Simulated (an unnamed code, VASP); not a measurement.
## One calculation of Mn, two programs

INCAR

```
ALGO = Normal ; EDIFF = 1E-6
EDIFFG = -0.05 ; ENCUT = 600
GGA = PE ; IBRION = 2
ISIF = 3 ; ISMEAR = 0
ISPIN = 2 ; LASPH = True
LCHARG = False ; LMAXMIX = 4
LORBIT = 11 ; LREAL = False
LWAVE = False ; MAGMOM = 0.06 0.06
NELM = 150 ; NSW = 80
PREC = Accurate ; SIGMA = 0.1
```

Contents of KPOINTS:

```
k-points
0
Gamma
  9 9 6
```

Contents of POSCAR:

```
Mn
1.0
    2.6638982565      0.0000000000      0.0000000000
   -1.3319491282      2.3070035632      0.0000000000
    0.0000000000      0.0000000000      4.3086967558
Mn
2
Direct
    0.6666666667      0.3333333333      0.2500035161
    0.3333333333      0.6666666667      0.7499964839
```

Input for the unnamed code:

```yaml
crystal:
  lattice:
    - [2.6638982565, 0.0, 0.0]
    - [-1.3319491282, 2.3070035632, 0.0]
    - [0.0, 0.0, 4.3086967558]
  atoms:
    - { symbol: Mn, position: [0.6666666667, 0.3333333333, 0.2500035161], spin: 0.06 }
    - { symbol: Mn, position: [0.3333333333, 0.6666666667, 0.7499964839], spin: 0.06 }
basis:
  ecutwfc: 420
kpoints:
  mp_grid: { grid: [9, 9, 6] }
hamiltonian:
  xc: pbe
scf:
  occupations: { method: gaussian, width: 0.1 }
output:
  forces: true
  stress: true
  eigenvalues: true
  populations: true
magnetization:
  spin_polarized: true
relax:
  adjacent_minimum: "off"
  f_tol: 0.05
  max_steps: 60
  cell: { stress_tol: 0.5 }
```

Alike in both runs: task relaxation of cell and atoms; functional PBE; k mesh 9 × 9 × 6; occupations gaussian, width 0.1 eV; collinear spin.

|  | VASP | unnamed code |
| --- | --- | --- |
| version | VASP 6.6.1 | unnamed code |
| potentials or method | VASP PAW PBE potentials, release 64 (Mn_pv), cutoff 600 eV | scalar-relativistic, plane waves, PAW |
| valence electrons in the cell | 26 | 30 |

VASP gave:

| Quantity | Value |
| --- | --- |
| gap on the k mesh at the Fermi level, each at its own relaxed structure (eV) | none |
| net moment per atom (μB) | 0.00 |
| relaxed volume (Å³/atom) | 10.70 |
| relaxed length of the cell vector where the two differ most in proportion (Å) | 4.013 |

Question: What did the unnamed code give for the same quantities?

Answer: gap on the k mesh at the Fermi level, each at its own relaxed structure (eV): none; net moment per atom (μB): 0.00; relaxed volume (Å³/atom): 10.71; relaxed length of the cell vector where the two differ most in proportion (Å): 4.017.

A gap of «none» marks a metal or a gap that the smearing closes. VASP's potentials hold 26 valence electrons a cell and the unnamed code's 30, so a difference there can come from the potentials and not from the codes. The unnamed code's warnings: seeded moment not kept, structure snapped to symmetry.

Noted on VASP's run: the volume moved by over 15 %.

Time and hardware:

|  | unnamed code | VASP |
| --- | --- | --- |
| wall time | 15 s | not given |
| run on | 1 thread | 1 core |
| processor | Intel Xeon 6975P-C (Granite Rapids) | AMD EPYC 9R45 (Zen 5) |
| launch command | `dft run input.yaml --threads 1 --pin off --max-ram 2560MiB --backend cpu --events-out ev --progress --plain --runs-dir out` | `mpirun -np 1 vasp_std > vasp.out` |

Each run was timed once on a host shared with other jobs, which can slow it. The unnamed code's time covers its whole relaxation, of 6 steps. The unnamed code was a development build.
